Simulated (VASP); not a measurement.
# Pb (P6_3/mmc) in VASP: notebook, part 2 of 2

VASP 6.6.1. Earlier steps stand in the parts before.

## 3. Single point, PBEsol (31.11 Å³/atom)

This run uses another cell than the first one, of 31.11 Å³/atom.

File INCAR:

```
PREC     = Accurate       # precision mode
ENCUT    = 520            # plane-wave cutoff, eV
EDIFF    = 1E-6           # SCF threshold, eV
ISMEAR   = -1             # smearing method
SIGMA    = 0.1            # smearing width, eV
LREAL    = F              # projectors in reciprocal space
LASPH    = T              # aspherical terms in the spheres
NELM     = 80             # most SCF steps
ALGO     = Normal         # electronic algorithm
ISIF     = 2              # what is computed and relaxed
LWAVE    = F              # write WAVECAR
LCHARG   = F              # write CHGCAR
GGA      = PS             # functional
NBANDS   = 36             # bands
```

File KPOINTS:

```
regular mesh
0
Gamma
  12 12 4
```

File POSCAR:

```
Pb
1.0
    3.5373141841      0.0000000000      0.0000000000
   -1.7686570921      3.0634039446      0.0000000000
    0.0000000000      0.0000000000     11.4821605133
Pb
4
Direct
    1.0000000000      1.0000000000      0.0000000000
    1.0000000000      1.0000000000      0.5000000000
    0.3333333333      0.6666666667      0.2500000000
    0.6666666667      0.3333333333      0.7500000000
```

Potentials or basis: VASP PAW PBE potentials, release 64 (Pb_d).

Run with:

```bash
> cat potpaw_PBE.64/Pb_d/POTCAR > POTCAR
> mpirun -np 1 vasp_std > vasp.out
```

It took 1.9 min on 1 thread of Intel Xeon Platinum 8488C (Sapphire Rapids), shared host; peak memory 0.35 GiB.

Results (log left out):

```yaml
Free_energy: -15.9840 eV
Pressure: -1.6 GPa
Band_gap_on_the_k_mesh: zero (bands 28 and 29 overlap by 7.46 eV)
```

Stress tensor (GPa, compression positive):
```
-1.74  0.00  0.00
 0.00 -1.74  0.00
 0.00  0.00 -1.43
```

Levels at points of the mesh, in eV from the Fermi level:
```csv
k point,band 24,band 25,band 26,band 27,band 28,band 29,band 30,band 31,band 32,band 33
"(0.00, 0.00, 0.00)",-8.09,-4.10,0.74,0.75,5.33,5.33,6.12,6.12,6.16,6.16
"(0.50, 0.00, 0.00)",-6.95,-3.96,-3.65,-2.29,-1.79,-0.03,0.77,1.94,3.28,3.29
"(0.00, 0.00, 0.50)",-9.08,-2.47,-2.47,4.55,4.55,5.56,5.56,5.56,5.56,6.80
"(0.50, 0.00, 0.50)",-7.22,-3.44,-3.44,-2.72,-2.72,1.31,1.31,2.30,2.30,2.83
```

Caveat: the PAW data sets were made with another functional, which shifts forces and pressure a little; spin-orbit coupling is left out, which moves the levels of the heavy elements.

## 4. Single point, PBEsol (32.30 Å³/atom)

This run uses another cell than the first one, of 32.30 Å³/atom.

File INCAR:

```
SYSTEM = Pb
  PREC = Accurate
  ENCUT = 520
  EDIFF = 1E-6
  ISMEAR = -1
  SIGMA = 0.1
  LREAL = .FALSE.
  LASPH = .TRUE.
  NELM = 100
  ALGO = Normal
  ISIF = 2
  LWAVE = .FALSE.
  LCHARG = .FALSE.
  GGA = PS
  NBANDS = 36
```

File KPOINTS:

```
regular mesh
0
G
  12 12 4
  0 0 0
```

File POSCAR:

```
Pb
1.0
    3.5820950669      0.0000000000      0.0000000000
   -1.7910475335      3.1021853267      0.0000000000
    0.0000000000      0.0000000000     11.6275197484
Pb
4
Direct
    1.0000000000      1.0000000000      0.0000000000
    1.0000000000      1.0000000000      0.5000000000
    0.3333333333      0.6666666667      0.2500000000
    0.6666666667      0.3333333333      0.7500000000
```

Potentials or basis: VASP PAW PBE potentials, release 64 (Pb_d).

Run with:

```bash
> cat potpaw_PBE.64/Pb_d/POTCAR > POTCAR
> mpirun -np 1 vasp_std > vasp.out
```

OUTCAR:

```text
SYSTEM = Pb
   PREC = Accurate
   ENCUT = 520
   EDIFF = 1E-6
   ISMEAR = -1
   LREAL = .FALSE.
   LASPH = .TRUE.
   NELM = 100
   ISIF = 2
   GGA = PS

 ion  position               nearest neighbor table
   1  0.000  0.000  0.000-   3 3.57   4 3.57   4 3.57   3 3.57   4 3.57   3 3.57
   2  0.000  0.000  0.500-   3 3.57   4 3.57   4 3.57   3 3.57   4 3.57   3 3.57
   3  0.333  0.667  0.250-   1 3.57   2 3.57   1 3.57   2 3.57   1 3.57   2 3.57
   4  0.667  0.333  0.750-   1 3.57   2 3.57   1 3.57   2 3.57   1 3.57   2 3.57

  LATTYP: Found a hexagonal cell.
 ALAT       =     3.5820950669
 C/A-ratio  =     3.2460109325
[... 1136 lines left out ...]
  --------------------------------------------------------------------------------------
  -------------------------------------------------------------------------------------
  Total       -2.4729141     -2.4729141     -2.2948676      0.0000000      0.0000000      0.0000000
  in kB      -30.6639208    -30.6639208    -28.4561593      0.0000000      0.0000000      0.0000000
  external PRESSURE =     -29.9280003 kB  Pullay stress =       0.0000000 kB

 VOLUME and BASIS-vectors are now :
 -----------------------------------------------------------------------------
  energy-cutoff  :      520.00
  volume of cell :      129.21
      direct lattice vectors                 reciprocal lattice vectors
     3.582095067  0.000000000  0.000000000     0.279166237  0.161176702  0.000000000
    -1.791047534  3.102185327  0.000000000     0.000000000  0.322353404  0.000000000
     0.000000000  0.000000000 11.627519748     0.000000000  0.000000000  0.086002864

 POSITION                                       TOTAL-FORCE (eV/Angst)
 -----------------------------------------------------------------------------------
      0.00000      0.00000      0.00000         0.000000      0.000000     -0.000000
      0.00000      0.00000      5.81376         0.000000      0.000000     -0.000000
     -0.00000      2.06812      2.90688        -0.000000      0.000000      0.000000
      1.79105      1.03406      8.72064         0.000000      0.000000     -0.000000
 -----------------------------------------------------------------------------------
    total drift:                                0.000000     -0.000000      0.000000

  FREE ENERGIE OF THE ION-ELECTRON SYSTEM (eV)
  ---------------------------------------------------
  free  energy   TOTEN  =       -15.9169274606 eV

  energy  without entropy=      -15.8449177700  energy(sigma->0) =      -15.88092262
```

OSZICAR:

```text
N       E                     dE             d eps       ncg     rms          rms(c)
DAV:   1     0.676232956256E+03    0.67623E+03   -0.27185E+04  4104   0.186E+03
DAV:   2     0.484858322345E+02   -0.62775E+03   -0.61758E+03  4120   0.494E+02
DAV:   3    -0.132073287080E+02   -0.61693E+02   -0.60782E+02  4884   0.198E+02
DAV:   4    -0.158653844909E+02   -0.26581E+01   -0.26497E+01  4904   0.461E+01
DAV:   5    -0.159737782920E+02   -0.10839E+00   -0.10839E+00  5204   0.803E+00    0.103E+00
DAV:   6    -0.159292051198E+02    0.44573E-01   -0.11003E-01  5788   0.306E+00    0.504E-01
DAV:   7    -0.159174437119E+02    0.11761E-01   -0.41018E-02  5000   0.206E+00    0.185E-01
DAV:   8    -0.159170614357E+02    0.38228E-03   -0.38055E-03  4708   0.803E-01    0.562E-02
DAV:   9    -0.159169334951E+02    0.12794E-03   -0.40837E-04  5128   0.247E-01    0.118E-02
DAV:  10    -0.159169277154E+02    0.57798E-05   -0.33328E-05  5692   0.562E-02    0.276E-03
DAV:  11    -0.159169274606E+02    0.25479E-06   -0.20883E-06  2396   0.210E-02
   1 F= -.15916927E+02 E0= -.15880923E+02  d E =-.720097E-01
```

Wall time 1.8 min (1 thread of Intel Xeon Platinum 8488C (Sapphire Rapids), shared host); peak memory 0.36 GiB.

What came out:

| Quantity | Value |
| --- | --- |
| Free energy | -15.9169 eV |
| Pressure | -3.0 GPa |
| Band gap on the k mesh | zero (bands 28 and 29 overlap by 7.16 eV) |

Caveat: the PAW data sets were made with another functional, which shifts forces and pressure a little; spin-orbit coupling is left out, which moves the levels of the heavy elements.

## 5. Overview

```tsv
cell	gap on the mesh (eV)	pressure (GPa)
a = 3.491, b = 3.491, c = 11.333 Å, angles 90.0, 90.0, 120.0°, 4 atoms	none	0.1
a = 3.537, b = 3.537, c = 11.482 Å, angles 90.0, 90.0, 120.0°, 4 atoms	none	-1.6
a = 3.582, b = 3.582, c = 11.628 Å, angles 90.0, 90.0, 120.0°, 4 atoms	none	-3.0
```

Alike in all rows: task single point; level PBEsol; potentials or basis VASP PAW PBE potentials, release 64 (Pb_d); no spin polarisation; k mesh 12 × 12 × 4; cutoff (eV) 520; smearing fermi-dirac 0.1 eV.

Caveats: the PAW data sets were made with another functional, which shifts forces and pressure a little; spin-orbit coupling is left out, which moves the levels of the heavy elements.

Absolute energies hang on the potentials; compare differences alone.
